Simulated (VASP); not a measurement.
Set up this calculation in VASP 6.6.1, as the native input.

```yaml
Task: single point
Functional: PBE
Potentials_or_basis: VASP PAW PBE potentials, release 64 (Si, Ge_d, H)
Cutoff: 520 eV
k_mesh: 1 × 1 × 8
Occupations: gaussian, width 0.05 eV
Spin: no spin polarisation
Dipole_correction: no
Further_INCAR_settings: LREAL = Auto; ALGO = Normal; EDIFF = 1e-06; NBANDS = 90
```

The structure of Si2Ge2H lies in POSCAR:

```
Si2Ge2H
1.0
   25.4000000000      0.0000000000      0.0000000000
    0.0000000000      9.9000000000      0.0000000000
    0.0000000000      0.0000000000      6.8293676362
Si Ge H
8 8 4
Direct
    0.6937614684      0.4693667363      0.3336952101
    0.7695814360      0.4695524215      0.8379542566
    0.5386676888      0.4702188224      0.3336724197
    0.6163295620      0.4711765973      0.8328168199
    0.3836704380      0.4711765973      0.3328168199
    0.4613323112      0.4702188224      0.8336724197
    0.2304185640      0.4695524215      0.3379542566
    0.3062385316      0.4693667363      0.8336952101
    0.7693378057      0.5293377412      0.1614497065
    0.6164438513      0.5275137463      0.1668342257
    0.6937230575      0.5295768570      0.6668927147
    0.4613476328      0.5297902412      0.1661203214
    0.5386523672      0.5297902412      0.6661203214
    0.3062769425      0.5295768570      0.1668927147
    0.3835561487      0.5275137463      0.6668342257
    0.2306621943      0.5293377412      0.6614497065
    0.8196458711      0.5037456019      0.7312235973
    0.1803541289      0.5037456019      0.2312235973
    0.8212858082      0.4984763682      0.2728892372
    0.1787141918      0.4984763682      0.7728892372
```

The input as run:

INCAR

```
PREC     = Accurate       # precision mode
ENCUT    = 520            # plane-wave cutoff, eV
EDIFF    = 1E-6           # SCF threshold, eV
ISMEAR   = 0              # smearing method
SIGMA    = 0.05           # smearing width, eV
LREAL    = Auto         
LASPH    = T              # aspherical terms in the spheres
NELM     = 100            # most SCF steps
ALGO     = Normal         # electronic algorithm
ISIF     = 2              # what is computed and relaxed
LWAVE    = F              # write WAVECAR
LCHARG   = F              # write CHGCAR
GGA      = PE             # functional
NBANDS   = 90             # bands
```

KPOINTS

```
regular mesh
0
Gamma
  1 1 8
```

Potentials or basis: VASP PAW PBE potentials, release 64 (Si, Ge_d, H).

Launch:

```sh
$ cat potpaw_PBE.64/Si/POTCAR potpaw_PBE.64/Ge_d/POTCAR potpaw_PBE.64/H/POTCAR > POTCAR
$ mpirun -np 1 vasp_std > vasp.out
```

It gave:

```
Largest force          : 0.030 eV/Å
Band gap on the k mesh : 0.05 eV
```

It took 20 min on 1 thread of Intel(R) Xeon(R) 6975P-C (Granite Rapids), on a shared host, peak memory 1.8 GiB.
